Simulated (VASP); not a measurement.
# GaP (Imm2) in VASP: notebook

The runs below take GaP through single point, with PBE, r2SCAN.

Everything below comes from runs of VASP 6.6.1. Logs are shortened: lines on timing, memory, paths and dates and some standing lists are left out, and cuts for length are marked.

## 1. The cell of the first run

Symmetry: Imm2, No. 44, orthorhombic system. Conventional cell: a = 3.806 Å, b = 3.902 Å, c = 5.451 Å, α = 90.00°, β = 90.00°, γ = 90.00°. Within 3.1 Å of Ga (site symmetry mm2) lie 4 P at 2.35 to 2.37 Å. Within 3.1 Å of P (site symmetry mm2) lie 4 Ga at 2.35 to 2.37 Å.

## 2. Single point, PBE (shear xy strain +2.5%)

Contents of INCAR:

```
  ALGO = Normal
  EDIFF = 1E-6
  ENCUT = 520
  GGA = PE
  ISIF = 2
  ISMEAR = -1
  LASPH = T
  LCHARG = T
  LELF = T
  LREAL = F
  LVHAR = T
  LWAVE = F
  NBANDS = 16
  NELM = 80
  PREC = Accurate
  SIGMA = 0.02
```

Contents of KPOINTS:

```
k-points
0
Gamma
  8 8 8
```

Contents of POSCAR:

```
GaP
1.0
    0.0340674912      2.7253992947      2.7253992947
    2.7253992947      0.0340674912      2.7253992947
    2.7594667859      2.7594667859      0.0000000000
Ga P
1 1
Direct
    0.0016585560      0.0016585560     -0.0016585560
    0.2483414440      0.2483414440      0.2516585560
```

Potentials or basis: VASP PAW PBE potentials, release 64 (Ga_d, P).

Launch:

```bash
cat potpaw_PBE.64/Ga_d/POTCAR potpaw_PBE.64/P/POTCAR > POTCAR
mpirun -np 1 vasp_std > vasp.out
```

OUTCAR:

```text
EDIFF = 1E-6
   ENCUT = 520
   GGA = PE
   ISIF = 2
   ISMEAR = -1
   LASPH = T
   LREAL = F
   NELM = 80
   PREC = Accurate

 ion  position               nearest neighbor table
   1  0.002  0.002  0.998-   2 2.35   2 2.35   2 2.37   2 2.37
   2  0.248  0.248  0.252-   1 2.35   1 2.35   1 2.37   1 2.37

  LATTYP: Found a body centered orthorhombic cell.
 ALAT       =     3.8061179374
 B/A-ratio  =     1.0253164557
 C/A-ratio  =     1.4321149999

  Lattice vectors:

 A1 = (   2.7253992947,   0.0340674912,  -2.7253992947)
 A2 = (  -2.7253992947,  -0.0340674912,  -2.7253992947)
 A3 = (   0.0340674912,   2.7253992947,   2.7253992947)

Analysis of symmetry for initial positions (statically):
=====================================================================
 Subroutine PRICEL returns:
 Original cell was already a primitive cell.

 Routine SETGRP: Setting up the symmetry group for a
 body centered orthorhombic supercell.

 Subroutine GETGRP returns: Found  4 space group operations
 (whereof  4 operations were pure point group operations)
 out of a pool of  8 trial point group operations.

The static configuration has the point symmetry C_2v.

Analysis of symmetry for dynamics (positions and initial velocities):
=====================================================================
 Subroutine PRICEL returns:
 Original cell was already a primitive cell.

 Routine SETGRP: Setting up the symmetry group for a
 body centered orthorhombic supercell.

 Subroutine GETGRP returns: Found  4 space group operations
 (whereof  4 operations were pure point group operations)
 out of a pool of  8 trial point group operations.

The dynamic configuration has the point symmetry C_2v.

 Subroutine INISYM returns: Found  4 space group operations
 (whereof  4 operations are pure point group operations),
 and found     1 'primitive' translations

----------------------------------------------------------------------------------------

                                     Primitive cell

  volume of cell :      40.4811

  direct lattice vectors                    reciprocal lattice vectors
[... 76 lines left out ...]
   NGXF,Y,Z  is equivalent  to a cutoff of  25.88, 25.88, 25.56 a.u.
 SYSTEM =  unknown system
   PREC   = accura    normal or accurate (medium, high low for compatibility)
   ISTART =      0    job   : 0-new  1-cont  2-samecut
   ICHARG =      2    charge: 1-file 2-atom 10-const
   ISPIN  =      1    spin polarized calculation?
   LNONCOLLINEAR =      F non collinear calculations
   LSORBIT =      F    spin-orbit coupling
   LASPH  =      T    aspherical Exc in radial PAW
   ENCUT  =  520.0 eV  38.22 Ry    6.18 a.u.   7.17  7.17  7.26*2*pi/ulx,y,z
   NELM   =     80;   NELMIN=  2; NELMDL= -5     # of ELM steps
   EDIFF  = 0.1E-05   stopping-criterion for ELM
   LREAL  =      F    real-space projection
   EDIFFG = 0.1E-04   stopping-criterion for IOM
   NSW    =      0    number of steps for IOM
   IBRION =     -1    ionic relax: 0-MD 1-quasi-New 2-CG
   NFREE  =      0    steps in history (QN), initial steepest desc. (CG)
   ISIF   =      2    stress and relaxation
   ISYM   =      2    0-nonsym 1-usesym 2-fastsym
   POTIM  = 0.5000    time-step for ionic-motion
   TEBEG  =    0.0;   TEEND  =   0.0 temperature during run
   PSTRESS=    0.0 pullay stress
   NELECT =      18.0000    total number of electrons
   NUPDOWN=      -1.0000    fix difference up-down
   EMIN   =  10.00;   EMAX   =-10.00  energy-range for DOS
   EFERMI =   0.00;   METHOD = LEGACY
   ISMEAR =    -1;   SIGMA  =   0.02  broadening in eV -4-tet -1-fermi 0-gaus
   EFERMI_NEDOS =   21; number of points for ismear=-14 and -15
   IALGO  =     38    algorithm
   IMIX   =      4    mixing-type and parameters
     AMIX     =   0.40;   BMIX     =  1.00
     AMIX_MAG =   1.60;   BMIX_MAG =  1.00
  volume/ion in A,a.u.               =      20.24       136.59
  Fermi-wavevector in a.u.,A,eV,Ry     =   1.249534  2.361277 21.243262  1.561336
  Thomas-Fermi vector in A             =   2.383570
   LORBIT       =      0    0 simple, 1 ext, 2 COOP (PROOUT), +10 PAW based schemes
   GGA     = PE    functional components
   LHFCALC =     F    Hartree Fock is set to
   AEXX    =    0.0000 exact exchange contribution
   IVDW    =     0    specifies the selected vdW correction
   LEPSILON=     F    determine dielectric tensor
   LRPA    =     F    only Hartree local field effects (RPA)
 non-spin polarized calculation
  energy-cutoff  :      520.00
  volume of cell :       40.48
 maximum number of plane-waves:      1104
 NGX is ok and might be reduce to    30
   NGX = 15   NGY = 15   NGZ = 15

 number of electron      17.9999994 magnetization

 Free energy of the ion-electron system (eV)
  ---------------------------------------------------
  ext. energy  EPLUGINS =         0.00000000
  ---------------------------------------------------
  free energy    TOTEN  =        -9.11081490 eV

  energy without entropy =       -9.11081490  energy(sigma->0) =       -9.11081490

 E-fermi :   5.1965     XC(G=0):  -9.8335

 val. band max:        4.7492897948   @ k =   0.0000   0.0000   0.0000
 cond. band min:       6.1731829381   @ k =   0.5000   0.5000   0.0000
 fundamental gap:      1.4238931432
 Fermi energy:         5.1964847117

 k-point     1 :       0.0000    0.0000    0.0000
  band No.  band energies     occupation
      1      -9.8997      2.00000
      2      -9.8991      2.00000
      3      -9.8981      2.00000
      4      -9.7995      2.00000
      5      -9.7992      2.00000
      6      -7.8389      2.00000
[... 433 lines left out ...]
      3      -9.8788      2.00000
      4      -9.8067      2.00000
      5      -9.7929      2.00000
      6      -7.1056      2.00000
[... 8 lines left out ...]
     15      14.6729      0.00000
     16      15.7522      0.00000

 [... further k-points ...]
[... 5 lines left out ...]
  --------------------------------------------------------------------------------------
  -------------------------------------------------------------------------------------
  Total        0.6204187      0.6204187      0.6111665     -0.4339286      0.0000000      0.0000000
  in kB       24.5551668     24.5551668     24.1889827    -17.1741900      0.0000000      0.0000000
  external PRESSURE =      24.4331055 kB  Pullay stress =       0.0000000 kB

 VOLUME and BASIS-vectors are now :
 -----------------------------------------------------------------------------
  energy-cutoff  :      520.00
  volume of cell :       40.48
      direct lattice vectors                 reciprocal lattice vectors
     0.034067491  2.725399295  2.725399295    -0.185781627  0.185781627  0.183459356
     2.725399295  0.034067491  2.725399295     0.185781627 -0.185781627  0.183459356
     2.759466786  2.759466786  0.000000000     0.181194426  0.181194426 -0.183459356

 POSITION                                       TOTAL-FORCE (eV/Angst)
 -----------------------------------------------------------------------------------
      2.75947      2.75947      0.00904         0.000000      0.000000      0.012936
      1.37973      1.37973      1.35366         0.000000      0.000000     -0.012936
 -----------------------------------------------------------------------------------
    total drift:                                0.000002      0.000002      0.000401

  FREE ENERGIE OF THE ION-ELECTRON SYSTEM (eV)
  ---------------------------------------------------
  free  energy   TOTEN  =        -9.1108148958 eV

  energy  without entropy=       -9.1108148958  energy(sigma->0) =       -9.11081490
```

OSZICAR:

```text
N       E                     dE             d eps       ncg     rms          rms(c)
DAV:   1     0.816029719770E+02    0.81603E+02   -0.89772E+03  3144   0.162E+03
DAV:   2    -0.298351426856E+01   -0.84586E+02   -0.80394E+02  3440   0.311E+02
DAV:   3    -0.927847324386E+01   -0.62950E+01   -0.62718E+01  3832   0.655E+01
DAV:   4    -0.937907722695E+01   -0.10060E+00   -0.10058E+00  3736   0.898E+00
DAV:   5    -0.938118082454E+01   -0.21036E-02   -0.21035E-02  3888   0.117E+00    0.425E+00
DAV:   6    -0.913732399051E+01    0.24386E+00   -0.37788E-01  4752   0.105E+01    0.281E+00
DAV:   7    -0.910997380658E+01    0.27350E-01   -0.96040E-02  4024   0.208E+00    0.112E+00
DAV:   8    -0.911027449963E+01   -0.30069E-03   -0.13459E-02  3568   0.140E+00    0.199E-01
DAV:   9    -0.911067450560E+01   -0.40001E-03   -0.13229E-03  3960   0.497E-01    0.804E-02
DAV:  10    -0.911074484478E+01   -0.70339E-04   -0.11276E-04  4728   0.117E-01    0.389E-02
DAV:  11    -0.911081518497E+01   -0.70340E-04   -0.92829E-05  3592   0.794E-02    0.514E-03
DAV:  12    -0.911081489583E+01    0.28914E-06   -0.30431E-06  3712   0.225E-02
   1 F= -.91108149E+01 E0= -.91108149E+01  d E =-.357856E-12
```

Wall time 27 s (1 thread of Intel Xeon 6975P-C (Granite Rapids), shared host); peak memory 0.2 GiB.

What came out:

```yaml
Free_energy: -9.1108 eV
Pressure: 2.4 GPa
Largest_force: 0.013 eV/Å
Band_gap_on_the_k_mesh: 1.42 eV, indirect (least direct gap 1.70 eV)
```

Forces in eV/Å, atoms in the order of the input:
```
Ga   0.000  0.000  0.013
P    0.000  0.000 -0.013
```

Levels at points of the mesh, in eV from the valence-band top:
```tsv
k point	band 5	band 6	band 7	band 8	band 9	band 10	band 11	band 12	band 13	band 14
(0.00, 0.00, 0.00)	-14.55	-12.59	-0.19	-0.10	0.00	1.70	3.65	3.82	3.94	8.72
(0.50, 0.00, 0.00)	-14.54	-10.47	-6.70	-1.31	-1.24	1.45	4.52	4.61	8.13	10.84
(0.50, 0.50, 0.00)	-14.53	-9.62	-6.85	-2.92	-2.62	1.42	1.86	10.45	10.56	11.10
(0.00, 0.00, 0.50)	-14.54	-10.58	-6.75	-1.19	-1.11	1.70	4.64	4.73	8.24	10.72
(0.50, 0.00, 0.50)	-14.53	-9.62	-6.85	-2.78	-2.78	1.56	1.72	10.40	10.47	11.17
```

Caveat: the cell differs from its parent crystal (shear xy strain +2.5%).

## 3. Single point, r2SCAN (shear xy strain +2.5%)

POSCAR is that of step 2.

Contents of INCAR.step1:

```
SYSTEM = GaP
PREC = Accurate ; ENCUT = 520
ISMEAR = 0 ; SIGMA = 0.01
LREAL = .False. ; LASPH = .True.
NELM = 80 ; NBANDS = 16
GGA = PE ; ALGO = Normal
EDIFF = 1E-4 ; LWAVE = .True.
LCHARG = .False.
```

Contents of INCAR.step2:

```
SYSTEM = GaP
PREC = Accurate ; ENCUT = 520
EDIFF = 1E-7 ; ISMEAR = 0
SIGMA = 0.01 ; LREAL = .False.
LASPH = .True. ; NELM = 80
ALGO = Normal ; ISIF = 2
LWAVE = .False. ; LCHARG = .True.
METAGGA = R2SCAN ; LMIXTAU = .True.
LELF = .True. ; LVHAR = .True.
NBANDS = 16 ; ISTART = 1
```

Contents of KPOINTS:

```
Automatic mesh
0
Gamma
  8 8 8
  0 0 0
```

Potentials or basis: VASP PAW PBE potentials, release 64 (Ga_d, P).

Launch:

```bash
cat potpaw_PBE.64/Ga_d/POTCAR potpaw_PBE.64/P/POTCAR > POTCAR
cp INCAR.step1 INCAR
mpirun -np 1 vasp_std > vasp.out
cp INCAR.step2 INCAR
mpirun -np 1 vasp_std > vasp.out
```

OUTCAR:

```text
SYSTEM = GaP
   PREC = Accurate
   ENCUT = 520
   EDIFF = 1E-7
   ISMEAR = 0
   LREAL = .False.
   LASPH = .True.
   NELM = 80
   ISIF = 2
   METAGGA = R2SCAN
   ISTART = 1

 ion  position               nearest neighbor table
   1  0.002  0.002  0.998-   2 2.35   2 2.35   2 2.37   2 2.37
   2  0.248  0.248  0.252-   1 2.35   1 2.35   1 2.37   1 2.37

  LATTYP: Found a body centered orthorhombic cell.
 ALAT       =     3.8061179374
 B/A-ratio  =     1.0253164557
 C/A-ratio  =     1.4321149999

  Lattice vectors:

 A1 = (   2.7253992947,   0.0340674912,  -2.7253992947)
 A2 = (  -2.7253992947,  -0.0340674912,  -2.7253992947)
 A3 = (   0.0340674912,   2.7253992947,   2.7253992947)

Analysis of symmetry for initial positions (statically):
=====================================================================
 Subroutine PRICEL returns:
 Original cell was already a primitive cell.

 Routine SETGRP: Setting up the symmetry group for a
 body centered orthorhombic supercell.

 Subroutine GETGRP returns: Found  4 space group operations
 (whereof  4 operations were pure point group operations)
 out of a pool of  8 trial point group operations.

The static configuration has the point symmetry C_2v.

Analysis of symmetry for dynamics (positions and initial velocities):
=====================================================================
 Subroutine PRICEL returns:
 Original cell was already a primitive cell.

 Routine SETGRP: Setting up the symmetry group for a
 body centered orthorhombic supercell.

 Subroutine GETGRP returns: Found  4 space group operations
 (whereof  4 operations were pure point group operations)
 out of a pool of  8 trial point group operations.

The dynamic configuration has the point symmetry C_2v.

 Subroutine INISYM returns: Found  4 space group operations
 (whereof  4 operations are pure point group operations),
 and found     1 'primitive' translations

----------------------------------------------------------------------------------------

                                     Primitive cell

[... 106 lines left out ...]
   EFERMI_NEDOS =   21; number of points for ismear=-14 and -15
   IALGO  =     38    algorithm
   IMIX   =      4    mixing-type and parameters
     AMIX     =   0.40;   BMIX     =  1.00
     AMIX_MAG =   1.60;   BMIX_MAG =  1.00
  volume/ion in A,a.u.               =      20.24       136.59
  Fermi-wavevector in a.u.,A,eV,Ry     =   1.249534  2.361277 21.243262  1.561336
  Thomas-Fermi vector in A             =   2.383570
   LORBIT       =      0    0 simple, 1 ext, 2 COOP (PROOUT), +10 PAW based schemes
   METAGGA = R2SCAN    functional components
   LHFCALC =     F    Hartree Fock is set to
   AEXX    =    0.0000 exact exchange contribution
   IVDW    =     0    specifies the selected vdW correction
   LEPSILON=     F    determine dielectric tensor
   LRPA    =     F    only Hartree local field effects (RPA)
 non-spin polarized calculation
 Gauss-broadening in eV      SIGMA  =   0.01
  energy-cutoff  :      520.00
  volume of cell :       40.48
 maximum number of plane-waves:      1104
 NGX is ok and might be reduce to    30
   NGX = 15   NGY = 15   NGZ = 15

 number of electron      17.9999994 magnetization

 Free energy of the ion-electron system (eV)
  ---------------------------------------------------
  ext. energy  EPLUGINS =         0.00000000
  ---------------------------------------------------
  free energy    TOTEN  =       -21.45722001 eV

  energy without entropy =      -21.45722001  energy(sigma->0) =      -21.45722001

 E-fermi :   4.6478     XC(G=0): -10.5492

 val. band max:        4.5645158401   @ k =   0.0000   0.0000   0.0000
 cond. band min:       6.2364849571   @ k =   0.5000   0.5000   0.0000
 fundamental gap:      1.6719691170
 Fermi energy:         4.6478061610

 k-point     1 :       0.0000    0.0000    0.0000
  band No.  band energies     occupation
      1     -10.5284      2.00000
      2     -10.5274      2.00000
      3     -10.5261      2.00000
      4     -10.4140      2.00000
      5     -10.4137      2.00000
      6      -8.5590      2.00000
[... 433 lines left out ...]
      3     -10.5055      2.00000
      4     -10.4216      2.00000
      5     -10.4070      2.00000
      6      -7.7877      2.00000
[... 8 lines left out ...]
     15      15.0042      0.00000
     16      16.2432      0.00000

 [... further k-points ...]
[... 5 lines left out ...]
  --------------------------------------------------------------------------------------
  -------------------------------------------------------------------------------------
  Total        0.0040352      0.0040352     -0.0087405     -0.4663426      0.0000000      0.0000000
  in kB        0.1597049      0.1597049     -0.3459353    -18.4570843      0.0000000      0.0000000
  external PRESSURE =      -0.0088418 kB  Pullay stress =       0.0000000 kB

 VOLUME and BASIS-vectors are now :
 -----------------------------------------------------------------------------
  energy-cutoff  :      520.00
  volume of cell :       40.48
      direct lattice vectors                 reciprocal lattice vectors
     0.034067491  2.725399295  2.725399295    -0.185781627  0.185781627  0.183459356
     2.725399295  0.034067491  2.725399295     0.185781627 -0.185781627  0.183459356
     2.759466786  2.759466786  0.000000000     0.181194426  0.181194426 -0.183459356

 POSITION                                       TOTAL-FORCE (eV/Angst)
 -----------------------------------------------------------------------------------
      2.75947      2.75947      0.00904         0.000000      0.000000     -0.000621
      1.37973      1.37973      1.35366        -0.000000     -0.000000      0.000621
 -----------------------------------------------------------------------------------
    total drift:                               -0.000003     -0.000003     -0.000101

  FREE ENERGIE OF THE ION-ELECTRON SYSTEM (eV)
  ---------------------------------------------------
  free  energy   TOTEN  =       -21.4572200050 eV

  energy  without entropy=      -21.4572200050  energy(sigma->0) =      -21.45722001
```

OUTCAR.step1:

```text
SYSTEM = GaP
   PREC = Accurate
   ENCUT = 520
   ISMEAR = 0
   LREAL = .False.
   LASPH = .True.
[... 680 lines left out ...]
      2.75947      2.75947      0.00904        -0.000000     -0.000000      0.013423
      1.37973      1.37973      1.35366         0.000000      0.000000     -0.013423
 -----------------------------------------------------------------------------------
    total drift:                                0.000002      0.000002      0.000808

  FREE ENERGIE OF THE ION-ELECTRON SYSTEM (eV)
  ---------------------------------------------------
  free  energy   TOTEN  =        -9.1107424287 eV

  energy  without entropy=       -9.1107424287  energy(sigma->0) =       -9.11074243
```

It took 2.1 min on 1 thread of Intel Xeon 6975P-C (Granite Rapids), shared host; peak memory 0.21 GiB.

Results:

* Free energy: -21.4572 eV
* Pressure: 0.0 GPa
* Band gap on the k mesh: 1.67 eV, indirect (least direct gap 2.21 eV)

Levels at points of the mesh, in eV from the valence-band top:
| k point | band 7 | band 8 | band 9 | band 10 | band 11 | band 12 |
| --- | --- | --- | --- | --- | --- | --- |
| (0.00, 0.00, 0.00) | -0.20 | -0.11 | 0.00 | 2.21 | 3.94 | 4.12 |
| (0.50, 0.00, 0.00) | -6.92 | -1.37 | -1.30 | 1.80 | 4.85 | 4.94 |
| (0.50, 0.50, 0.00) | -7.06 | -3.05 | -2.74 | 1.67 | 2.14 | 11.19 |
| (0.00, 0.00, 0.50) | -6.97 | -1.25 | -1.16 | 2.07 | 4.98 | 5.07 |
| (0.50, 0.00, 0.50) | -7.06 | -2.90 | -2.90 | 1.81 | 2.00 | 11.15 |

Caveat: the cell differs from its parent crystal (shear xy strain +2.5%); the PAW data sets were made with another functional, which shifts forces and pressure a little. A k mesh can miss the band edges.
